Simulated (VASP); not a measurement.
# Si3Br (Cmmm) in VASP: relaxation of cell and atoms with PBE

Aim: the relaxation of cell and atoms of Si3Br with PBE.

Program: VASP 6.6.1. These are calculated values, not measurements. Logs are shortened: lines on timing, memory, paths and dates and some standing lists are left out, and cuts for length are marked.

## 1. The cell of the first run

It takes space group Cmmm (No. 65, orthorhombic). Conventional cell: a = 5.050 Å, b = 5.827 Å, c = 6.120 Å, α = 90.00°, β = 90.00°, γ = 90.00°. Within 2.6 Å of Si (site symmetry mm2) lie 1 Br at 1.96 Å and 1 Si at 2.19 Å. Si (site symmetry mmm) has 4 Br at 2.52 to 2.91 Å and 4 Si at 3.20 Å within 3.3 Å. Within 2.6 Å of Br (site symmetry mmm) lie 4 Si at 1.96 to 2.52 Å.

The cell was generated, and may not be a known phase.

## 2. Relaxation of cell and atoms, PBE

INCAR reads:

```
ALGO = Normal
EDIFF = 1E-7
EDIFFG = -0.08
ENCUT = 500
GGA = PE
GGA_COMPAT = False
IBRION = 2
ISIF = 3
ISMEAR = 0
LASPH = True
LCHARG = False
LREAL = False
LWAVE = False
NELM = 120
NELMIN = 4
NSW = 36
PREC = Accurate
SIGMA = 0.2
```

KPOINTS reads:

```
k-points
0
Gamma
  5 5 3
```

POSCAR reads:

```
Si3Br
1.0
    2.5249706700     -2.9137373100      0.0000000000
    2.5249706700      2.9137373100      0.0000000000
    0.0000000000      0.0000000000      6.1202530200
Si Br
3 1
Direct
    0.0000000000      0.0000000000      0.1791194900
    0.0000000000      0.0000000000      0.8208805100
    0.5000000000      0.5000000000      0.5000000000
    0.0000000000      0.0000000000      0.5000000000
```

Potentials or basis: VASP PAW PBE potentials, release 64 (Si, Br).

Started as:

```bash
$ cat potpaw_PBE.64/Si/POTCAR potpaw_PBE.64/Br/POTCAR > POTCAR
$ mpirun -np 1 vasp_std > vasp.out
```

OUTCAR:

```text
EDIFF = 1E-7
   EDIFFG = -0.08
   ENCUT = 500
   GGA = PE
   IBRION = 2
   ISIF = 3
   ISMEAR = 0
   LASPH = True
   LREAL = False
   NELM = 120
   NELMIN = 4
   NSW = 36
   PREC = Accurate

 ion  position               nearest neighbor table
   1  0.000  0.000  0.179-   4 1.96   2 2.19
   2  0.000  0.000  0.821-   4 1.96   1 2.19
   3  0.500  0.500  0.500-   4 2.52   4 2.52   4 2.91   4 2.91
   4  0.000  0.000  0.500-   1 1.96   2 1.96   3 2.52   3 2.52   3 2.91   3 2.91

  LATTYP: Found a base centered orthorhombic cell.
 ALAT       =     5.0499413400
 B/A-ratio  =     1.1539687746
 C/A-ratio  =     1.2119453689

  Lattice vectors:

 A1 = (   2.5249706700,  -2.9137373100,   0.0000000000)
 A2 = (   2.5249706700,   2.9137373100,   0.0000000000)
 A3 = (   0.0000000000,   0.0000000000,   6.1202530200)

Analysis of symmetry for initial positions (statically):
=====================================================================
 Subroutine PRICEL returns:
 Original cell was already a primitive cell.

 Routine SETGRP: Setting up the symmetry group for a
 base centered orthorhombic supercell.

 Subroutine GETGRP returns: Found  8 space group operations
 (whereof  8 operations were pure point group operations)
 out of a pool of  8 trial point group operations.

The static configuration has the point symmetry D_2h.

Analysis of symmetry for dynamics (positions and initial velocities):
=====================================================================
 Subroutine PRICEL returns:
 Original cell was already a primitive cell.

 Routine SETGRP: Setting up the symmetry group for a
 base centered orthorhombic supercell.

 Subroutine GETGRP returns: Found  8 space group operations
 (whereof  8 operations were pure point group operations)
 out of a pool of  8 trial point group operations.

The dynamic configuration has the point symmetry D_2h.

 Subroutine INISYM returns: Found  8 space group operations
 (whereof  8 operations are pure point group operations),
 and found     1 'primitive' translations

----------------------------------------------------------------------------------------

                                     Primitive cell

  volume of cell :      90.0546

  direct lattice vectors                    reciprocal lattice vectors
     2.524970670 -2.913737310  0.000000000     0.198022102 -0.171600919  0.000000000
     2.524970670  2.913737310  0.000000000     0.198022102  0.171600919  0.000000000
     0.000000000  0.000000000  6.120253020     0.000000000  0.000000000  0.163391938

  length of vectors
     3.855559881  3.855559881  6.120253020     0.262029823  0.262029823  0.163391938

  position of ions in fractional coordinates (direct lattice)
     0.000000000  0.000000000  0.179119490
     0.000000000  0.000000000  0.820880510
     0.500000000  0.500000000  0.500000000
     0.000000000  0.000000000  0.500000000

  ion indices of the primitive-cell ions
   primitive index   ion index
                 1           1
                 2           2
                 3           3
                 4           4

----------------------------------------------------------------------------------------

 KPOINTS: k-points

Automatic generation of k-mesh.
 Grid dimensions read from file:
 generate k-points for:    5    5    3

 Generating k-lattice:

  Cartesian coordinates                     Fractional coordinates (reciprocal lattice)
     0.039604420 -0.034320184  0.000000000     0.200000000  0.000000000  0.000000000
     0.039604420  0.034320184  0.000000000     0.000000000  0.200000000  0.000000000
     0.000000000  0.000000000  0.054463979     0.000000000  0.000000000  0.333333333

  Length of vectors
     0.052405965  0.052405965  0.054463979

  Shift w.r.t. Gamma in fractional coordinates (k-lattice)
     0.000000000  0.000000000  0.000000000

 Subroutine IBZKPT returns following result:
 ===========================================

 Found     18 irreducible k-points:

 Following reciprocal coordinates:
            Coordinates               Weight
  0.000000  0.000000  0.000000      1.000000
  0.200000 -0.000000  0.000000      4.000000
  0.400000 -0.000000  0.000000      4.000000
  0.200000  0.200000  0.000000      2.000000
  0.400000  0.200000  0.000000      4.000000
 -0.400000  0.200000  0.000000      4.000000
[... 10 lines left out ...]
  0.400000  0.400000  0.333333      4.000000
 -0.400000  0.400000  0.333333      4.000000
   k-points           NKPTS =     18   k-points in BZ     NKDIM =     18   number of bands    NBANDS=     13
   number of dos      NEDOS =    301   number of ions     NIONS =      4
   total plane-waves  NPLWV =  37632
   dimension x,y,z NGX =    28 NGY =   28 NGZ =   48
   dimension x,y,z NGXF=    56 NGYF=   56 NGZF=   96
   ions per type =               3   1
   NGX,Y,Z   is equivalent  to a cutoff of  12.07, 12.07, 13.04 a.u.
   NGXF,Y,Z  is equivalent  to a cutoff of  24.15, 24.15, 26.08 a.u.
 SYSTEM =  unknown system
   PREC   = accura    normal or accurate (medium, high low for compatibility)
   ISTART =      0    job   : 0-new  1-cont  2-samecut
   ICHARG =      2    charge: 1-file 2-atom 10-const
   ISPIN  =      1    spin polarized calculation?
   LNONCOLLINEAR =      F non collinear calculations
   LSORBIT =      F    spin-orbit coupling
   LASPH  =      T    aspherical Exc in radial PAW
   ENCUT  =  500.0 eV  36.75 Ry    6.06 a.u.   7.03  7.03 11.16*2*pi/ulx,y,z
   NELM   =    120;   NELMIN=  4; NELMDL= -5     # of ELM steps
   EDIFF  = 0.1E-06   stopping-criterion for ELM
   LREAL  =      F    real-space projection
   EDIFFG = -.8E-01   stopping-criterion for IOM
   NSW    =     36    number of steps for IOM
   IBRION =      2    ionic relax: 0-MD 1-quasi-New 2-CG
   NFREE  =      1    steps in history (QN), initial steepest desc. (CG)
   ISIF   =      3    stress and relaxation
   ISYM   =      2    0-nonsym 1-usesym 2-fastsym
   POTIM  = 0.5000    time-step for ionic-motion
   TEBEG  =    0.0;   TEEND  =   0.0 temperature during run
   PSTRESS=    0.0 pullay stress
   NELECT =      19.0000    total number of electrons
   NUPDOWN=      -1.0000    fix difference up-down
   EMIN   =  10.00;   EMAX   =-10.00  energy-range for DOS
   EFERMI =   0.00;   METHOD = LEGACY
   ISMEAR =     0;   SIGMA  =   0.20  broadening in eV -4-tet -1-fermi 0-gaus
   EFERMI_NEDOS =   21; number of points for ismear=-14 and -15
   IALGO  =     38    algorithm
   IMIX   =      4    mixing-type and parameters
     AMIX     =   0.40;   BMIX     =  1.00
     AMIX_MAG =   1.60;   BMIX_MAG =  1.00
  volume/ion in A,a.u.               =      22.51       151.93
  Fermi-wavevector in a.u.,A,eV,Ry     =   0.974595  1.841717 12.923284  0.949835
  Thomas-Fermi vector in A             =   2.105067
   LORBIT       =      0    0 simple, 1 ext, 2 COOP (PROOUT), +10 PAW based schemes
   GGA     = PE    functional components
   LHFCALC =     F    Hartree Fock is set to
   AEXX    =    0.0000 exact exchange contribution
   IVDW    =     0    specifies the selected vdW correction
   LEPSILON=     F    determine dielectric tensor
   LRPA    =     F    only Hartree local field effects (RPA)
 conjugate gradient relaxation of ions
 non-spin polarized calculation
 Gauss-broadening in eV      SIGMA  =   0.20
  energy-cutoff  :      500.00
  volume of cell :       90.05
 maximum number of plane-waves:      2303
   NGX = 15   NGY = 15   NGZ = 23

--------------------------------------- Ionic step        1  -------------------------------------------

 number of electron      19.0000002 magnetization

 Free energy of the ion-electron system (eV)
  ---------------------------------------------------
  ext. energy  EPLUGINS =         0.00000000
  ---------------------------------------------------
  free energy    TOTEN  =        -7.28165980 eV

  energy without entropy =       -7.20522059  energy(sigma->0) =       -7.24344020

 E-fermi :   5.3877     XC(G=0):  -9.2208

 val. band max:        5.3321858904   @ k =  -0.2000   0.2000   0.0000
 cond. band min:       5.4117364074   @ k =   0.0000   0.0000   0.3333
 fundamental gap:      0.0795505170
 Fermi energy:         5.3876510783

 k-point     1 :       0.0000    0.0000    0.0000
  band No.  band energies     occupation
      1     -15.2566      2.00000
      2      -6.7366      2.00000
      3      -3.5992      2.00000
      4      -2.9271      2.00000
      5      -1.4907      2.00000
      6      -1.4172      2.00000
      7       3.7570      2.00000
      8       5.8583      0.00088
      9       5.9470      0.00008
     10       6.2150      0.00000
     11       6.6404      0.00000
     12       6.7902      0.00000
     13       6.8276      0.00000
[... 377 lines left out ...]
  FREE ENERGIE OF THE ION-ELECTRON SYSTEM (eV)
  ---------------------------------------------------
  free  energy   TOTEN  =       -11.6744739868 eV

  energy  without entropy=      -11.5666377178  energy(sigma->0) =      -11.62055585

[... ionic steps 4 to 9 ...]

--------------------------------------- Ionic step       10  -------------------------------------------

 number of electron      19.0000007 magnetization

------------------------ aborting loop because EDIFF is reached ----------------------------------------

  FORCE on cell =-STRESS in cart. coord.  units (eV):
  Direction    XX          YY          ZZ          XY          YZ          ZX
  --------------------------------------------------------------------------------------
  -------------------------------------------------------------------------------------
  Total        0.0188272      0.0267309      0.3351822      0.0000000      0.0000000      0.0000000
  in kB        0.2521500      0.3580029      4.4890516      0.0000000      0.0000000      0.0000000
  external PRESSURE =       1.6997349 kB  Pullay stress =       0.0000000 kB
[... 61 lines left out ...]
  energy  without entropy=      -12.1030326681  energy(sigma->0) =      -12.13768781

--------------------------------------- Ionic step       12  -------------------------------------------

 number of electron      19.0000002 magnetization

 Free energy of the ion-electron system (eV)
  ---------------------------------------------------
  ext. energy  EPLUGINS =         0.00000000
  ---------------------------------------------------
  free energy    TOTEN  =       -12.17541633 eV

  energy without entropy =      -12.10723336  energy(sigma->0) =      -12.14132485

 E-fermi :   2.7341     XC(G=0):  -8.1323

 val. band max:        2.7243116123   @ k =   0.2000   0.2000   0.3333
 cond. band min:       2.7350276194   @ k =  -0.2000   0.2000   0.0000
 fundamental gap:      0.0107160071
 Fermi energy:         2.7340711536

 k-point     1 :       0.0000    0.0000    0.0000
  band No.  band energies     occupation
      1     -15.3376      2.00000
      2      -6.1968      2.00000
      3      -3.8279      2.00000
      4      -3.2024      2.00000
      5      -3.0677      2.00000
      6      -2.9956      2.00000
      7      -1.8625      2.00000
      8       1.1285      2.00000
      9       4.1782      0.00000
     10       4.3446      0.00000
     11       4.3590      0.00000
     12       5.0785      0.00000
     13       7.7731      0.00000
[... 301 lines left out ...]
  FREE ENERGIE OF THE ION-ELECTRON SYSTEM (eV)
  ---------------------------------------------------
  free  energy   TOTEN  =       -12.1754163278 eV

  energy  without entropy=      -12.1072333648  energy(sigma->0) =      -12.14132485

 reached required accuracy - stopping structural energy minimisation
```

Wall time 2.9 min (1 thread of Intel Xeon 8481C, shared host); peak memory 0.2 GiB.

What came out:

```yaml
Free_energy: -12.1754 eV
Relaxed_volume: 30.38 Å³/atom
Relaxed_cell: a = 3.635 Å, b = 3.635 Å, c = 9.198 Å, α = 90.00°, β = 90.00°, γ = 89.71°
Space_group_after_relaxing_to_0.1_Å: P4/mmm (No. 123)
Energy_gained_by_relaxing: 1223.4 meV/atom
Ionic_steps: 12
Pressure_after_relaxing: 0.0 GPa
Largest_force_after_relaxing: 0.067 eV/Å
Band_gap_on_the_k_mesh: zero (an odd number of electrons rules out a gap without spin polarisation)
```

Forces in eV/Å, atoms in the order of the input:
```
Si   0.000  0.000 -0.067
Si   0.000  0.000  0.067
Si   0.000  0.000  0.000
Br   0.000  0.000  0.000
```

Stress tensor (GPa, compression positive):
```
-0.34  0.00  0.00
 0.00  0.08  0.00
 0.00  0.00  0.20
```

Step by step:
```csv
step,energy change (eV),largest force (eV/Å),pressure (GPa),volume (Å³)
1,0.0000,7.1907,23.93,90.05
2,-4.3936,1.4664,-0.99,136.47
3,-4.3928,1.4702,-0.99,136.60
4,-4.6362,0.7298,-2.36,133.64
5,-4.6380,0.8245,-2.42,133.39
6,-4.8263,0.7204,-0.93,122.35
7,-4.8415,0.6882,-0.22,119.21
8,-4.8834,0.1029,0.59,118.07
9,-4.8848,0.0374,0.44,118.23
10,-4.8895,0.0881,0.17,119.63
11,-4.8907,0.1301,-0.05,120.82
12,-4.8938,0.0669,-0.02,121.51
```

Final structure:
```cif
data_structure
_symmetry_space_group_name_H-M 'P 1'
_symmetry_Int_Tables_number 1
_cell_length_a 3.6346
_cell_length_b 3.6346
_cell_length_c 9.1978
_cell_angle_alpha 90.000
_cell_angle_beta 90.000
_cell_angle_gamma 89.708
_cell_volume 121.51
loop_
_atom_site_label
_atom_site_type_symbol
_atom_site_fract_x
_atom_site_fract_y
_atom_site_fract_z
_atom_site_occupancy
Si1 Si 0.00000 0.00000 0.12359 1
Si2 Si 0.00000 0.00000 0.87641 1
Si3 Si 0.50000 0.50000 0.50000 1
Br1 Br 0.00000 0.00000 0.50000 1
```

Caveat: the volume moved by over 15 % at a fixed basis, so the end points are rough; an odd number of electrons without spin polarisation forces a metal; a magnetic or distorted state may lie lower; the relaxation stopped at a loose force limit of 0.08 eV/Å, so its end isn't a converged minimum.
